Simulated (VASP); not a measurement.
# Zr (P6_3/mmc) in VASP: relaxation of cell and atoms with PBE

Aim: the relaxation of cell and atoms of Zr with PBE.

Everything below comes from runs of VASP 6.6.1. Logs are shortened: lines on timing, memory, paths and dates and some standing lists are left out, and cuts for length are marked.

### Step 1. The cell of the first run

Symmetry: P6_3/mmc, No. 194, hexagonal system. Conventional cell: a = 3.230 Å, b = 3.230 Å, c = 5.145 Å, α = 90.00°, β = 90.00°, γ = 120.00°. Zr (site symmetry -6m2) has 12 Zr at 3.18 to 3.23 Å within 4.2 Å.

### Step 2. Relaxation of cell and atoms, PBE

The input, INCAR:

```
  ALGO = Normal
  EDIFF = 1E-7
  EDIFFG = -0.03
  ENCUT = 500
  GGA = PE
  GGA_COMPAT = False
  IBRION = 2
  ISIF = 3
  ISMEAR = 0
  LASPH = True
  LCHARG = False
  LREAL = False
  LWAVE = False
  NELM = 120
  NELMIN = 4
  NSW = 80
  PREC = Accurate
  SIGMA = 0.05
```

The input, KPOINTS:

```
k-points
0
Gamma
  8 8 4
```

The input, POSCAR:

```
Zr
1.0
    3.2300000000      0.0000000000      0.0000000000
   -1.6150000000      2.7972620542      0.0000000000
    0.0000000000      0.0000000000      5.1453900000
Zr
2
Direct
    0.3333333333      0.6666666667      0.7500000000
    0.6666666667      0.3333333333      0.2500000000
```

Potentials or basis: VASP PAW PBE potentials, release 64 (Zr_sv).

Launch:

```
$ cat potpaw_PBE.64/Zr_sv/POTCAR > POTCAR
$ mpirun -np 1 vasp_std > vasp.out
```

OUTCAR:

```text
EDIFF = 1E-7
   EDIFFG = -0.03
   ENCUT = 500
   GGA = PE
   IBRION = 2
   ISIF = 3
   ISMEAR = 0
   LASPH = True
   LREAL = False
   NELM = 120
   NELMIN = 4
   NSW = 80
   PREC = Accurate

 ion  position               nearest neighbor table
   1  0.333  0.667  0.750-   2 3.18   2 3.18   2 3.18   2 3.18   2 3.18   2 3.18
   2  0.667  0.333  0.250-   1 3.18   1 3.18   1 3.18   1 3.18   1 3.18   1 3.18

  LATTYP: Found a hexagonal cell.
 ALAT       =     3.2300000000
 C/A-ratio  =     1.5930000000

  Lattice vectors:

 A1 = (   3.2300000000,   0.0000000000,   0.0000000000)
 A2 = (  -1.6150000000,   2.7972620542,   0.0000000000)
 A3 = (   0.0000000000,   0.0000000000,   5.1453900000)

Analysis of symmetry for initial positions (statically):
=====================================================================
 Subroutine PRICEL returns:
 Original cell was already a primitive cell.

 Routine SETGRP: Setting up the symmetry group for a
 hexagonal supercell.

 Subroutine GETGRP returns: Found 24 space group operations
 (whereof 12 operations were pure point group operations)
 out of a pool of 24 trial point group operations.

The static configuration has the point symmetry D_3d.
 The point group associated with its full space group is D_6h.

Analysis of symmetry for dynamics (positions and initial velocities):
=====================================================================
 Subroutine PRICEL returns:
 Original cell was already a primitive cell.

 Routine SETGRP: Setting up the symmetry group for a
 hexagonal supercell.

 Subroutine GETGRP returns: Found 24 space group operations
 (whereof 12 operations were pure point group operations)
 out of a pool of 24 trial point group operations.

The dynamic configuration has the point symmetry D_3d.
 The point group associated with its full space group is D_6h.

 Subroutine INISYM returns: Found 24 space group operations
 (whereof 12 operations are pure point group operations),
 and found     1 'primitive' translations

----------------------------------------------------------------------------------------

                                     Primitive cell

  volume of cell :      46.4894

  direct lattice vectors                    reciprocal lattice vectors
     3.230000000  0.000000000  0.000000000     0.309597523  0.178746213  0.000000000
    -1.615000000  2.797262054  0.000000000     0.000000000  0.357492427  0.000000000
     0.000000000  0.000000000  5.145390000     0.000000000  0.000000000  0.194348728

  length of vectors
     3.230000000  3.230000000  5.145390000     0.357492427  0.357492427  0.194348728

  position of ions in fractional coordinates (direct lattice)
     0.333333333  0.666666667  0.750000000
     0.666666667  0.333333333  0.250000000

  ion indices of the primitive-cell ions
   primitive index   ion index
                 1           1
                 2           2

----------------------------------------------------------------------------------------

 KPOINTS: k-points

Automatic generation of k-mesh.
 Grid dimensions read from file:
 generate k-points for:    8    8    4

 Generating k-lattice:

  Cartesian coordinates                     Fractional coordinates (reciprocal lattice)
     0.038699690  0.022343277  0.000000000     0.125000000  0.000000000  0.000000000
     0.000000000  0.044686553  0.000000000     0.000000000  0.125000000  0.000000000
     0.000000000  0.000000000  0.048587182     0.000000000  0.000000000  0.250000000

  Length of vectors
     0.044686553  0.044686553  0.048587182

  Shift w.r.t. Gamma in fractional coordinates (k-lattice)
     0.000000000  0.000000000  0.000000000

 Subroutine IBZKPT returns following result:
 ===========================================

 Found     30 irreducible k-points:

 Following reciprocal coordinates:
            Coordinates               Weight
  0.000000  0.000000  0.000000      1.000000
  0.125000  0.000000  0.000000      6.000000
  0.250000  0.000000  0.000000      6.000000
  0.375000  0.000000  0.000000      6.000000
  0.500000  0.000000  0.000000      3.000000
  0.125000  0.125000  0.000000      6.000000
[... 16 lines left out ...]
  0.250000  0.000000  0.500000      6.000000
  0.375000  0.000000  0.500000      6.000000
 [... further k-points ...]
   k-points           NKPTS =     30   k-points in BZ     NKDIM =     30   number of bands    NBANDS=     16
   number of dos      NEDOS =    301   number of ions     NIONS =      2
   total plane-waves  NPLWV =  23040
   dimension x,y,z NGX =    24 NGY =   24 NGZ =   40
   dimension x,y,z NGXF=    48 NGYF=   48 NGZF=   80
   ions per type =               2
   NGX,Y,Z   is equivalent  to a cutoff of  12.35, 12.35, 12.92 a.u.
   NGXF,Y,Z  is equivalent  to a cutoff of  24.71, 24.71, 25.85 a.u.
 SYSTEM =  unknown system
   PREC   = accura    normal or accurate (medium, high low for compatibility)
   ISTART =      0    job   : 0-new  1-cont  2-samecut
   ICHARG =      2    charge: 1-file 2-atom 10-const
   ISPIN  =      1    spin polarized calculation?
   LNONCOLLINEAR =      F non collinear calculations
   LSORBIT =      F    spin-orbit coupling
   LASPH  =      T    aspherical Exc in radial PAW
   ENCUT  =  500.0 eV  36.75 Ry    6.06 a.u.   5.89  5.89  9.38*2*pi/ulx,y,z
   NELM   =    120;   NELMIN=  4; NELMDL= -5     # of ELM steps
   EDIFF  = 0.1E-06   stopping-criterion for ELM
   LREAL  =      F    real-space projection
   EDIFFG = -.3E-01   stopping-criterion for IOM
   NSW    =     80    number of steps for IOM
   IBRION =      2    ionic relax: 0-MD 1-quasi-New 2-CG
   NFREE  =      1    steps in history (QN), initial steepest desc. (CG)
   ISIF   =      3    stress and relaxation
   ISYM   =      2    0-nonsym 1-usesym 2-fastsym
   POTIM  = 0.5000    time-step for ionic-motion
   TEBEG  =    0.0;   TEEND  =   0.0 temperature during run
   PSTRESS=    0.0 pullay stress
   NELECT =      24.0000    total number of electrons
   NUPDOWN=      -1.0000    fix difference up-down
   EMIN   =  10.00;   EMAX   =-10.00  energy-range for DOS
   EFERMI =   0.00;   METHOD = LEGACY
   ISMEAR =     0;   SIGMA  =   0.05  broadening in eV -4-tet -1-fermi 0-gaus
   EFERMI_NEDOS =   21; number of points for ismear=-14 and -15
   IALGO  =     38    algorithm
   IMIX   =      4    mixing-type and parameters
     AMIX     =   0.40;   BMIX     =  1.00
     AMIX_MAG =   1.60;   BMIX_MAG =  1.00
  volume/ion in A,a.u.               =      23.24       156.86
  Fermi-wavevector in a.u.,A,eV,Ry     =   1.313290  2.481758 23.466379  1.724730
  Thomas-Fermi vector in A             =   2.443623
   LORBIT       =      0    0 simple, 1 ext, 2 COOP (PROOUT), +10 PAW based schemes
   GGA     = PE    functional components
   LHFCALC =     F    Hartree Fock is set to
   AEXX    =    0.0000 exact exchange contribution
   IVDW    =     0    specifies the selected vdW correction
   LEPSILON=     F    determine dielectric tensor
   LRPA    =     F    only Hartree local field effects (RPA)
 conjugate gradient relaxation of ions
 non-spin polarized calculation
 Gauss-broadening in eV      SIGMA  =   0.05
  energy-cutoff  :      500.00
  volume of cell :       46.49
 maximum number of plane-waves:      1194
 NGX is ok and might be reduce to    24

--------------------------------------- Ionic step        1  -------------------------------------------

 number of electron      24.0000000 magnetization

 Free energy of the ion-electron system (eV)
  ---------------------------------------------------
  ext. energy  EPLUGINS =         0.00000000
  ---------------------------------------------------
  free energy    TOTEN  =       -17.05393410 eV

  energy without entropy =      -17.05221728  energy(sigma->0) =      -17.05307569

------------------------ aborting loop because EDIFF is reached ----------------------------------------

  FORCE on cell =-STRESS in cart. coord.  units (eV):
  Direction    XX          YY          ZZ          XY          YZ          ZX
  --------------------------------------------------------------------------------------
  -------------------------------------------------------------------------------------
  Total        0.2818711      0.2818711      0.2906583      0.0000000     -0.0000000      0.0000000
  in kB        9.7142029      9.7142029     10.0170373      0.0000000     -0.0000000      0.0000000
  external PRESSURE =       9.8151477 kB  Pullay stress =       0.0000000 kB

 VOLUME and BASIS-vectors are now :
 -----------------------------------------------------------------------------
  energy-cutoff  :      500.00
  volume of cell :       46.49
      direct lattice vectors                 reciprocal lattice vectors
     3.230000000  0.000000000  0.000000000     0.309597523  0.178746213  0.000000000
    -1.615000000  2.797262054  0.000000000     0.000000000  0.357492427  0.000000000
     0.000000000  0.000000000  5.145390000     0.000000000  0.000000000  0.194348728
[... 37 lines left out ...]
 POSITION                                       TOTAL-FORCE (eV/Angst)
 -----------------------------------------------------------------------------------
     -0.00000      1.87752      3.88610        -0.000000      0.000000      0.000000
      1.62598      0.93876      1.29537         0.000000     -0.000000      0.000000
 -----------------------------------------------------------------------------------
    total drift:                                0.000000     -0.000000      0.000000

  FREE ENERGIE OF THE ION-ELECTRON SYSTEM (eV)
  ---------------------------------------------------
  free  energy   TOTEN  =       -17.0537009320 eV

  energy  without entropy=      -17.0520922765  energy(sigma->0) =      -17.05289660

--------------------------------------- Ionic step        3  -------------------------------------------

 number of electron      24.0000000 magnetization

 Free energy of the ion-electron system (eV)
  ---------------------------------------------------
  ext. energy  EPLUGINS =         0.00000000
  ---------------------------------------------------
  free energy    TOTEN  =       -17.05532253 eV

  energy without entropy =      -17.05366818  energy(sigma->0) =      -17.05449536

 E-fermi :   8.9521     XC(G=0): -11.0459

 val. band max:        8.9472531860   @ k =   0.3750   0.2500   0.2500
 cond. band min:       9.0292448016   @ k =   0.1250   0.0000   0.0000
 fundamental gap:      0.0819916156
 Fermi energy:         8.9520768517

 k-point     1 :       0.0000    0.0000    0.0000
  band No.  band energies     occupation
      1     -39.9639      2.00000
      2     -39.8151      2.00000
      3     -18.4686      2.00000
      4     -17.6243      2.00000
      5     -17.6243      2.00000
      6     -17.4901      2.00000
[... 8 lines left out ...]
     15      10.4430      0.00000
     16      10.4430      0.00000
[... 419 lines left out ...]
 k-point    24 :       0.3750    0.0000    0.5000
  band No.  band energies     occupation
      1     -39.8206      2.00000
      2     -39.8206      2.00000
      3     -18.2893      2.00000
      4     -18.2893      2.00000
      5     -17.7314      2.00000
      6     -17.7314      2.00000
[... 8 lines left out ...]
     15      11.0491      0.00000
     16      11.0491      0.00000

 [... further k-points ...]

------------------------ aborting loop because EDIFF is reached ----------------------------------------

  FORCE on cell =-STRESS in cart. coord.  units (eV):
  Direction    XX          YY          ZZ          XY          YZ          ZX
  --------------------------------------------------------------------------------------
  -------------------------------------------------------------------------------------
  Total        0.0044820      0.0044820     -0.0074853      0.0000000     -0.0000000      0.0000000
  in kB        0.1529529      0.1529529     -0.2554426      0.0000000     -0.0000000      0.0000000
  external PRESSURE =       0.0168211 kB  Pullay stress =       0.0000000 kB

 VOLUME and BASIS-vectors are now :
 -----------------------------------------------------------------------------
  energy-cutoff  :      500.00
  volume of cell :       46.95
      direct lattice vectors                 reciprocal lattice vectors
     3.240504063  0.000000000  0.000000000     0.308593966  0.178166809  0.000000000
    -1.620252032  2.806358840 -0.000000000     0.000000000  0.356333618  0.000000000
     0.000000000 -0.000000000  5.162644613     0.000000000  0.000000000  0.193699175

 POSITION                                       TOTAL-FORCE (eV/Angst)
 -----------------------------------------------------------------------------------
     -0.00000      1.87091      3.87198         0.000000      0.000000      0.000000
      1.62025      0.93545      1.29066        -0.000000     -0.000000      0.000000
 -----------------------------------------------------------------------------------
    total drift:                                0.000000     -0.000000      0.000000

  FREE ENERGIE OF THE ION-ELECTRON SYSTEM (eV)
  ---------------------------------------------------
  free  energy   TOTEN  =       -17.0553225302 eV

  energy  without entropy=      -17.0536681847  energy(sigma->0) =      -17.05449536

 reached required accuracy - stopping structural energy minimisation
```

Run time: 34 s. Hardware: 1 thread of Intel Xeon 8481C, shared host; peak memory 0.16 GiB.

What came out:

```
Free energy                           : -17.0553 eV
Relaxed volume                        : 23.47 Å³/atom
Relaxed cell                          : a = 3.241 Å, b = 3.241 Å, c = 5.163 Å, α = 90.00°, β = 90.00°, γ = 120.00°
Space group after relaxing (to 0.1 Å) : P6_3/mmc (No. 194)
Energy gained by relaxing             : 0.7 meV/atom
Ionic steps                           : 3
Pressure after relaxing               : 0.0 GPa
Band gap on the k mesh                : zero (bands 12 and 13 overlap by 0.93 eV)
```

Step by step:
```csv
step,energy change (eV),largest force (eV/Å),pressure (GPa),volume (Å³)
1,0.0000,0.0000,0.98,46.49
2,0.0002,0.0000,-1.02,47.45
3,-0.0014,0.0000,0.00,46.95
```

Final structure:
```xyz
2
Lattice="3.2405 0.0000 0.0000 -1.6203 2.8064 0.0000 0.0000 0.0000 5.1626" Properties=species:S:1:pos:R:3 pbc="T T T"
Zr    0.0000    1.8709    3.8720
Zr    1.6203    0.9355    1.2907
```

Levels at points of the mesh, in eV from the Fermi level:
| k point | band 10 | band 11 | band 12 | band 13 | band 14 | band 15 |
| --- | --- | --- | --- | --- | --- | --- |
| (0.00, 0.00, 0.00) | -3.06 | 0.81 | 0.81 | 0.95 | 1.09 | 1.49 |
| (0.50, 0.00, 0.00) | -2.55 | -2.17 | -0.28 | 0.49 | 0.72 | 1.39 |
| (0.00, 0.00, 0.50) | -4.00 | -0.01 | -0.01 | 0.71 | 0.71 | 0.71 |
| (0.50, 0.00, 0.50) | -2.89 | -1.09 | -1.09 | 1.55 | 1.55 | 2.14 |

The gap in the log of VASP goes by the Fermi energy; the results here count the filled bands.